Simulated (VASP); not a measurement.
Runs of VASP 6.6.1 on Re. The structure is that of space group P6_3/mmc (No. 194), or close to it. The cells are those of the table. 

```tsv
cell	gap on the mesh (eV)	pressure (GPa)
a = 2.914, b = 2.914, c = 4.125 Å, angles 90.0, 90.0, 120.0°, 2 atoms	none	0.3
a = 2.867, b = 2.867, c = 4.305 Å, angles 90.0, 90.0, 120.0°, 2 atoms	none	-7.1
a = 2.775, b = 2.775, c = 4.664 Å, angles 90.0, 90.0, 120.0°, 2 atoms	none	(a)
a = 2.636, b = 2.636, c = 5.022 Å, angles 90.0, 90.0, 120.0°, 2 atoms	none	6.7
a = 2.867, b = 2.867, c = 4.484 Å, angles 90.0, 90.0, 120.0°, 2 atoms	none	-20.9
a = 2.636, b = 2.636, c = 4.305 Å, angles 90.0, 90.0, 120.0°, 2 atoms	none	72.7
a = 2.682, b = 2.682, c = 5.022 Å, angles 90.0, 90.0, 120.0°, 2 atoms	none	-7.6
a = 2.682, b = 2.682, c = 4.843 Å, angles 90.0, 90.0, 120.0°, 2 atoms	none	1.0
a = 2.821, b = 2.821, c = 4.664 Å, angles 90.0, 90.0, 120.0°, 2 atoms	none	-23.1
a = 2.729, b = 2.729, c = 4.664 Å, angles 90.0, 90.0, 120.0°, 2 atoms	none	(b)
a = 2.729, b = 2.729, c = 4.843 Å, angles 90.0, 90.0, 120.0°, 2 atoms	none	-11.9
a = 2.914, b = 2.914, c = 4.305 Å, angles 90.0, 90.0, 120.0°, 2 atoms	none	(c)
```

Alike in all rows: task single point; level PBE; potentials or basis VASP PAW PBE potentials, release 64 (Re); no spin polarisation; k mesh 18 × 18 × 10; cutoff (eV) 520; smearing gaussian 0.15 eV.

Problem. Fill in the values left out.

Solution. (a) -13.3; (b) -1.4; (c) -16.3.

Caveats: spin-orbit coupling is left out, which moves the levels of the heavy elements; the stress differs along the axes, from -13 to 28 GPa (at least some runs); the stress differs along the axes, from -15 to 10 GPa (at least some runs); the stress differs along the axes, from -24 to -8 GPa (at least some runs); the stress differs along the axes, from -40 to 30 GPa (at least some runs); the stress differs along the axes, from -24 to -14 GPa (at least some runs); the stress differs along the axes, from 68 to 75 GPa (at least some runs).

A k mesh can miss the band edges, and the runs leave out spin-orbit coupling on Re.

A gap of «none» marks levels without a gap at the run's occupations.

Cost: 12 timed runs behind this (PBE single point; inputs of 2 atoms) took 37 s to 1.7 min of wall time each (median 72 s), on one MPI rank of Intel Xeon 8481C or virtual AMD Turin. Launch command: `mpirun -np 1 vasp_std > vasp.out`. The hosts were shared, so the times are rough.
